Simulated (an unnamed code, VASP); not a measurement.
## One calculation of BaS, two programs

```
CELL_PARAMETERS angstrom
3.98634 0.00000 0.00000
0.00000 3.83376 0.00000
0.00000 0.00000 3.83376
ATOMIC_POSITIONS crystal
Ba 0.00000 0.00000 0.00000
S 0.50000 0.50000 0.50000
```

Change from the starting cell: uniaxial_x strain +4.0%.

Alike in both runs: task single point; functional r2SCAN; k mesh 6 × 6 × 6; no spin polarisation.

```csv
,VASP,unnamed code
version,VASP 6.6.1,unnamed code
potentials or method,"VASP PAW PBE potentials, release 64 (Ba_sv, S)","plane waves, PAW"
plane-wave cutoff (eV),520,500
occupations,"gaussian, width 0.01 eV",fixed
valence electrons in the cell,16,16
```

VASP gave:

| Item | Value |
| --- | --- |
| gap on the k mesh at the Fermi level (eV) | 1.73 |
| pressure (GPa) | -1.0 |
| traceless stress, the component that is largest in VASP (GPa) | -2.92 |

**Question.** What did the unnamed code give for the same quantities?

**Answer.** gap on the k mesh at the Fermi level (eV): 1.84; pressure (GPa): -1.7; traceless stress, the component that is largest in VASP (GPa): -2.89.

VASP's potentials were made for PBE, not for r2SCAN.

Spin-orbit coupling is off throughout.

Time and hardware:

|  | VASP | unnamed code |
| --- | --- | --- |
| wall time | not given | 0.97 s |
| run on | 1 core | 4 threads |
| processor | Intel Xeon Platinum 8488C (Sapphire Rapids) | not recorded |
| launch command | `mpirun -np 1 vasp_std > vasp.out` | `dft run input.yaml --threads 4 --pin off --max-ram 3686MiB --backend cpu --events-out ev --progress --plain --runs-dir out` |

Each time is that of a single run on a host shared with other jobs, which can slow it. A time includes anything else that the run computed. The unnamed code was a development build.
